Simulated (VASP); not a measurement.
Write the native input for VASP 6.6.1 that does the following.

```
Task                   : single point
Functional             : PBE
Potentials or basis    : VASP PAW PBE potentials, release 64 (Cl, Na_pv)
Cutoff                 : 500 eV
k mesh                 : 8 × 8 × 8
Occupations            : gaussian, width 0.021 eV
Spin                   : no spin polarisation
Dipole correction      : no
Further INCAR settings : ALGO = Normal; EDIFF = 1e-06; NBANDS = 14
```

The structure of NaCl lies in POSCAR:

```
NaCl
1.0
    3.5021900000      0.0000000000      0.0000000000
    0.0000000000      3.5021900000      0.0000000000
    0.0000000000      0.0000000000      3.5021900000
Cl Na
1 1
Direct
    0.5000000000      0.5000000000      0.5000000000
    0.0000000000      0.0000000000      0.0000000000
```

One way to write it, as run:

INCAR

```
SYSTEM = NaCl
ALGO = Normal
EDIFF = 1E-6
ENCUT = 500
GGA = PE
GGA_COMPAT = .FALSE.
ISIF = 2
ISMEAR = 0
LASPH = .TRUE.
LCHARG = .TRUE.
LELF = .TRUE.
LREAL = .FALSE.
LVHAR = .TRUE.
LWAVE = .FALSE.
NBANDS = 14
NELM = 120
PREC = Accurate
SIGMA = 0.020999999999999998
```

KPOINTS

```
k-points
0
G
  8 8 8
  0 0 0
```

Potentials or basis: VASP PAW PBE potentials, release 64 (Cl, Na_pv).

Launch:

```sh
$ cat potpaw_PBE.64/Cl/POTCAR potpaw_PBE.64/Na_pv/POTCAR > POTCAR
$ mpirun -np 1 vasp_std > vasp.out
```

Results of the run:

```yaml
Pressure: 0.0 GPa
Band_gap_on_the_k_mesh: 3.98 eV (least direct gap 4.47 eV)
```

It took 15 s on 1 thread of AMD EPYC 7R13 Processor (Zen 3), with other jobs on the host, peak memory 0.13 GiB.
